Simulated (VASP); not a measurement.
Set up this calculation in VASP 6.6.1, as the native input.

```yaml
Task: single point
Functional: PBE
Potentials_or_basis: VASP PAW PBE potentials, release 64 (Zr_sv, Si)
Cutoff: 500 eV
k_mesh: 9 × 9 × 9
Occupations: fermi-dirac, width 0.0648 eV
Spin: no spin polarisation
Dipole_correction: no
Further_INCAR_settings: ALGO = Normal; EDIFF = 1e-06; NBANDS = 20
```

The structure of ZrSi3 lies in POSCAR:

```
ZrSi3
1.0
    3.9867075838      0.0000000000      0.0000000000
    0.0000000000      3.9867075838      0.0000000000
    0.0000000000      0.0000000000      3.9867075838
Zr Si
1 3
Direct
    0.0000000000      0.0000000000      0.0000000000
    0.0000000000      0.5000000000      0.5000000000
    0.5000000000      0.0000000000      0.5000000000
    0.5000000000      0.5000000000      0.0000000000
```

These files were run (other wordings do the same):

INCAR

```
SYSTEM = ZrSi3
  PREC = Accurate
  ENCUT = 500
  EDIFF = 1E-6
  ISMEAR = -1
  SIGMA = 0.0648
  LREAL = .FALSE.
  LASPH = .TRUE.
  NELM = 120
  ALGO = Normal
  ISIF = 2
  LWAVE = .FALSE.
  LCHARG = .FALSE.
  GGA = PE
  NBANDS = 20
  GGA_COMPAT = .FALSE.
```

KPOINTS

```
Automatic mesh
0
G
  9 9 9
  0 0 0
```

Potentials or basis: VASP PAW PBE potentials, release 64 (Zr_sv, Si).

Launch:

```sh
$ cat potpaw_PBE.64/Zr_sv/POTCAR potpaw_PBE.64/Si/POTCAR > POTCAR
$ mpirun -np 1 vasp_std > vasp.out
```

Results of the run:

```yaml
Pressure: 0.0 GPa
Band_gap_on_the_k_mesh: zero (bands 12 and 13 overlap by 2.27 eV)
```

Wall time 29 s on 1 thread of Intel(R) Xeon(R) Processor (Emerald Rapids), with other jobs on the host, peak memory 0.19 GiB.
